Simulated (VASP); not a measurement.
# Ta (Im-3m) in VASP: relaxation of cell and atoms with PBE

Aim: the relaxation of cell and atoms of Ta with PBE.

Program: VASP 6.6.1. These are calculated values, not measurements. Logs are shortened: lines on timing, memory, paths and dates and some standing lists are left out, and cuts for length are marked.

## Step 1: The cell of the first run

Symmetry: Im-3m, No. 229, cubic system. Conventional cell: a = 3.303 Å, b = 3.303 Å, c = 3.303 Å, α = 90.00°, β = 90.00°, γ = 90.00°. Ta (site symmetry m-3m) has 14 Ta at 2.86 to 3.30 Å within 3.8 Å.

## Step 2: Relaxation of cell and atoms, PBE

INCAR

```
SYSTEM = Ta
PREC = Accurate
ENCUT = 500
EDIFF = 1E-7
ISMEAR = -1
SIGMA = 0.1
LREAL = .False.
LASPH = .True.
NELM = 120
ALGO = Normal
ISIF = 3
LWAVE = .False.
LCHARG = .False.
GGA = PE
IBRION = 2
NSW = 80
EDIFFG = -0.05
GGA_COMPAT = .False.
NELMIN = 4
```

KPOINTS

```
Automatic mesh
0
Gamma
  14 14 14
  0 0 0
```

POSCAR

```
Ta
1.0
    2.8601010224     -0.0000000158     -0.0000000274
   -0.9533669925      2.6965291090     -0.0000000274
   -0.9533669925     -1.3482645149      2.3352627333
Ta
1
Direct
    0.0000000000      0.0000000000      0.0000000000
```

Potentials or basis: VASP PAW PBE potentials, release 64 (Ta_pv).

Command:

```console
> cat potpaw_PBE.64/Ta_pv/POTCAR > POTCAR
> mpirun -np 1 vasp_std > vasp.out
```

OUTCAR:

```text
SYSTEM = Ta
   PREC = Accurate
   ENCUT = 500
   EDIFF = 1E-7
   ISMEAR = -1
   LREAL = .False.
   LASPH = .True.
   NELM = 120
   ISIF = 3
   GGA = PE
   IBRION = 2
   NSW = 80
   EDIFFG = -0.05
   NELMIN = 4

 ion  position               nearest neighbor table
   1  0.000  0.000  0.000-

  LATTYP: Found a body centered cubic cell.
 ALAT       =     3.3025601903

  Lattice vectors:

 A1 = (   2.8601010224,  -0.0000000158,  -0.0000000274)
 A2 = (  -0.9533669925,   2.6965291090,  -0.0000000274)
 A3 = (  -0.9533669925,  -1.3482645149,   2.3352627333)

Analysis of symmetry for initial positions (statically):
=====================================================================
 Subroutine PRICEL returns:
 Original cell was already a primitive cell.

 Routine SETGRP: Setting up the symmetry group for a
 body centered cubic supercell.

 Subroutine GETGRP returns: Found 48 space group operations
 (whereof 48 operations were pure point group operations)
 out of a pool of 48 trial point group operations.

The static configuration has the point symmetry O_h .

Analysis of symmetry for dynamics (positions and initial velocities):
=====================================================================
 Subroutine PRICEL returns:
 Original cell was already a primitive cell.

 Routine SETGRP: Setting up the symmetry group for a
 body centered cubic supercell.

 Subroutine GETGRP returns: Found 48 space group operations
 (whereof 48 operations were pure point group operations)
 out of a pool of 48 trial point group operations.

The dynamic configuration has the point symmetry O_h .

 Subroutine INISYM returns: Found 48 space group operations
 (whereof 48 operations are pure point group operations),
 and found     1 'primitive' translations

----------------------------------------------------------------------------------------

                                     Primitive cell

  volume of cell :      18.0104

  direct lattice vectors                    reciprocal lattice vectors
     2.860101022 -0.000000016 -0.000000027     0.349638002  0.123615701  0.214108668
    -0.953366993  2.696529109 -0.000000027     0.000000004  0.370847104  0.214108668
    -0.953366993 -1.348264515  2.335262733     0.000000004  0.000000006  0.428217347

  length of vectors
     2.860101022  2.860101022  2.860101022     0.428217347  0.428217347  0.428217347

  position of ions in fractional coordinates (direct lattice)
     0.000000000  0.000000000  0.000000000

  ion indices of the primitive-cell ions
   primitive index   ion index
                 1           1

----------------------------------------------------------------------------------------

 KPOINTS: Automatic mesh

Automatic generation of k-mesh.
 Grid dimensions read from file:
 generate k-points for:   14   14   14

 Generating k-lattice:

  Cartesian coordinates                     Fractional coordinates (reciprocal lattice)
     0.024974143  0.008829693  0.015293476     0.071428571 -0.000000000  0.000000000
     0.000000000  0.026489079  0.015293476     0.000000000  0.071428571  0.000000000
     0.000000000  0.000000000  0.030586953    -0.000000000  0.000000000  0.071428571

  Length of vectors
     0.030586953  0.030586953  0.030586953

  Shift w.r.t. Gamma in fractional coordinates (k-lattice)
     0.000000000  0.000000000  0.000000000

 Subroutine IBZKPT returns following result:
 ===========================================

 Found    104 irreducible k-points:

 Following reciprocal coordinates:
            Coordinates               Weight
  0.000000  0.000000  0.000000      1.000000
  0.071429 -0.000000 -0.000000     12.000000
  0.142857 -0.000000 -0.000000     12.000000
  0.214286 -0.000000 -0.000000     12.000000
  0.285714 -0.000000 -0.000000     12.000000
  0.357143 -0.000000 -0.000000     12.000000
[... 16 lines left out ...]
  0.285714  0.285714  0.000000     24.000000
  0.357143  0.285714 -0.000000     24.000000
 [... further k-points ...]
   k-points           NKPTS =    104   k-points in BZ     NKDIM =    104   number of bands    NBANDS=      9
   number of dos      NEDOS =    301   number of ions     NIONS =      1
   total plane-waves  NPLWV =  13824
   dimension x,y,z NGX =    24 NGY =   24 NGZ =   24
   dimension x,y,z NGXF=    48 NGYF=   48 NGZF=   48
   ions per type =               1
   NGX,Y,Z   is equivalent  to a cutoff of  13.95, 13.95, 13.95 a.u.
   NGXF,Y,Z  is equivalent  to a cutoff of  27.90, 27.90, 27.90 a.u.
 SYSTEM =  Ta
   PREC   = accura    normal or accurate (medium, high low for compatibility)
   ISTART =      0    job   : 0-new  1-cont  2-samecut
   ICHARG =      2    charge: 1-file 2-atom 10-const
   ISPIN  =      1    spin polarized calculation?
   LNONCOLLINEAR =      F non collinear calculations
   LSORBIT =      F    spin-orbit coupling
   LASPH  =      T    aspherical Exc in radial PAW
   ENCUT  =  500.0 eV  36.75 Ry    6.06 a.u.   5.21  5.21  5.21*2*pi/ulx,y,z
   NELM   =    120;   NELMIN=  4; NELMDL= -5     # of ELM steps
   EDIFF  = 0.1E-06   stopping-criterion for ELM
   LREAL  =      F    real-space projection
   EDIFFG = -.5E-01   stopping-criterion for IOM
   NSW    =     80    number of steps for IOM
   IBRION =      2    ionic relax: 0-MD 1-quasi-New 2-CG
   NFREE  =      1    steps in history (QN), initial steepest desc. (CG)
   ISIF   =      3    stress and relaxation
   ISYM   =      2    0-nonsym 1-usesym 2-fastsym
   POTIM  = 0.5000    time-step for ionic-motion
   TEBEG  =    0.0;   TEEND  =   0.0 temperature during run
   PSTRESS=    0.0 pullay stress
   NELECT =      11.0000    total number of electrons
   NUPDOWN=      -1.0000    fix difference up-down
   EMIN   =  10.00;   EMAX   =-10.00  energy-range for DOS
   EFERMI =   0.00;   METHOD = LEGACY
   ISMEAR =    -1;   SIGMA  =   0.10  broadening in eV -4-tet -1-fermi 0-gaus
   EFERMI_NEDOS =   21; number of points for ismear=-14 and -15
   IALGO  =     38    algorithm
   IMIX   =      4    mixing-type and parameters
     AMIX     =   0.40;   BMIX     =  1.00
     AMIX_MAG =   1.60;   BMIX_MAG =  1.00
  volume/ion in A,a.u.               =      18.01       121.54
  Fermi-wavevector in a.u.,A,eV,Ry     =   1.388987  2.624806 26.249531  1.929286
  Thomas-Fermi vector in A             =   2.513061
   LORBIT       =      0    0 simple, 1 ext, 2 COOP (PROOUT), +10 PAW based schemes
   GGA     = PE    functional components
   LHFCALC =     F    Hartree Fock is set to
   AEXX    =    0.0000 exact exchange contribution
   IVDW    =     0    specifies the selected vdW correction
   LEPSILON=     F    determine dielectric tensor
   LRPA    =     F    only Hartree local field effects (RPA)
 conjugate gradient relaxation of ions
 non-spin polarized calculation
  energy-cutoff  :      500.00
  volume of cell :       18.01
 maximum number of plane-waves:       472
 NGX is ok and might be reduce to    24

--------------------------------------- Ionic step        1  -------------------------------------------

 number of electron      11.0000002 magnetization

 Free energy of the ion-electron system (eV)
  ---------------------------------------------------
  ext. energy  EPLUGINS =         0.00000000
  ---------------------------------------------------
  free energy    TOTEN  =       -11.83404210 eV

  energy without entropy =      -11.79525211  energy(sigma->0) =      -11.81464711

------------------------ aborting loop because EDIFF is reached ----------------------------------------

  FORCE on cell =-STRESS in cart. coord.  units (eV):
  Direction    XX          YY          ZZ          XY          YZ          ZX
  --------------------------------------------------------------------------------------
  -------------------------------------------------------------------------------------
  Total        0.3665201      0.3665201      0.3665201      0.0000000      0.0000000      0.0000000
  in kB       32.6051435     32.6051435     32.6051435      0.0000000      0.0000000      0.0000000
  external PRESSURE =      32.6051435 kB  Pullay stress =       0.0000000 kB
[... 55 lines left out ...]
  energy  without entropy=      -11.7799886643  energy(sigma->0) =      -11.80102424

--------------------------------------- Ionic step        3  -------------------------------------------

 number of electron      11.0000000 magnetization

 Free energy of the ion-electron system (eV)
  ---------------------------------------------------
  ext. energy  EPLUGINS =         0.00000000
  ---------------------------------------------------
  free energy    TOTEN  =       -11.83692693 eV

  energy without entropy =      -11.79733307  energy(sigma->0) =      -11.81713000

 E-fermi :   5.3769     XC(G=0): -12.5361

 val. band max:        5.3509924502   @ k =   0.3571   0.1429   0.1429
 cond. band min:       5.3906293343   @ k =   0.0714   0.0714   0.0714
 fundamental gap:      0.0396368841
 Fermi energy:         5.3768760015

 k-point     1 :       0.0000    0.0000    0.0000
  band No.  band energies     occupation
      1     -27.7755      2.00000
      2     -27.7755      2.00000
      3     -27.7755      2.00000
      4      -2.4974      2.00000
      5       6.0928      0.00155
      6       6.0928      0.00155
      7       6.0928      0.00155
      8       9.3094      0.00000
      9       9.3094      0.00000
[... 265 lines left out ...]
 k-point    24 :       0.3571    0.2857   -0.0000
  band No.  band energies     occupation
      1     -28.6299      2.00000
      2     -28.4598      2.00000
      3     -27.9149      2.00000
      4       2.8503      2.00000
      5       4.1216      1.99999
      6       4.6508      1.99860
      7       9.5158      0.00000
      8      10.0747      0.00000
      9      14.1171      0.00000

 [... further k-points ...]

------------------------ aborting loop because EDIFF is reached ----------------------------------------

  FORCE on cell =-STRESS in cart. coord.  units (eV):
  Direction    XX          YY          ZZ          XY          YZ          ZX
  --------------------------------------------------------------------------------------
  -------------------------------------------------------------------------------------
  Total       -0.0036143     -0.0036143     -0.0036143     -0.0000000     -0.0000000     -0.0000000
  in kB       -0.3163928     -0.3163928     -0.3163928     -0.0000000     -0.0000000     -0.0000000
  external PRESSURE =      -0.3163928 kB  Pullay stress =       0.0000000 kB
[... 16 lines left out ...]
  FREE ENERGIE OF THE ION-ELECTRON SYSTEM (eV)
  ---------------------------------------------------
  free  energy   TOTEN  =       -11.8369269269 eV

  energy  without entropy=      -11.7973330710  energy(sigma->0) =      -11.81713000

 reached required accuracy - stopping structural energy minimisation
```

Run time: 15 s. Hardware: 1 thread of Intel Xeon 8481C, shared host; peak memory 0.16 GiB.

What came out:

| Quantity | Value |
| --- | --- |
| Free energy | -11.8369 eV |
| Relaxed volume | 18.30 Å³/atom |
| Relaxed cell | a = 2.875 Å, b = 2.875 Å, c = 2.875 Å, α = 109.47°, β = 109.47°, γ = 109.47° |
| Space group after relaxing (to 0.1 Å) | Im-3m (No. 229) |
| Energy gained by relaxing | 2.9 meV/atom |
| Ionic steps | 3 |
| Pressure after relaxing | 0.0 GPa |
| Band gap on the k mesh | zero (an odd number of electrons rules out a gap without spin polarisation) |

Step by step:
| step | energy change (eV) | largest force (eV/Å) | pressure (GPa) | volume (Å³) |
| --- | --- | --- | --- | --- |
| 1 | 0.0000 | 0.0000 | 3.26 | 18.01 |
| 2 | 0.0120 | 0.0000 | -6.74 | 18.98 |
| 3 | -0.0029 | 0.0000 | -0.03 | 18.30 |

Final structure:
```cif
data_structure
_symmetry_space_group_name_H-M 'P 1'
_symmetry_Int_Tables_number 1
_cell_length_a 2.8755
_cell_length_b 2.8755
_cell_length_c 2.8755
_cell_angle_alpha 109.471
_cell_angle_beta 109.471
_cell_angle_gamma 109.471
_cell_volume 18.30
loop_
_atom_site_label
_atom_site_type_symbol
_atom_site_fract_x
_atom_site_fract_y
_atom_site_fract_z
_atom_site_occupancy
Ta1 Ta 0.00000 0.00000 0.00000 1
```

Caveat: spin-orbit coupling is left out, which moves the levels of the heavy elements. PBE usually gives volumes a little too large and moduli too small.

The gap in the log of VASP goes by the Fermi energy; the results here count the filled bands.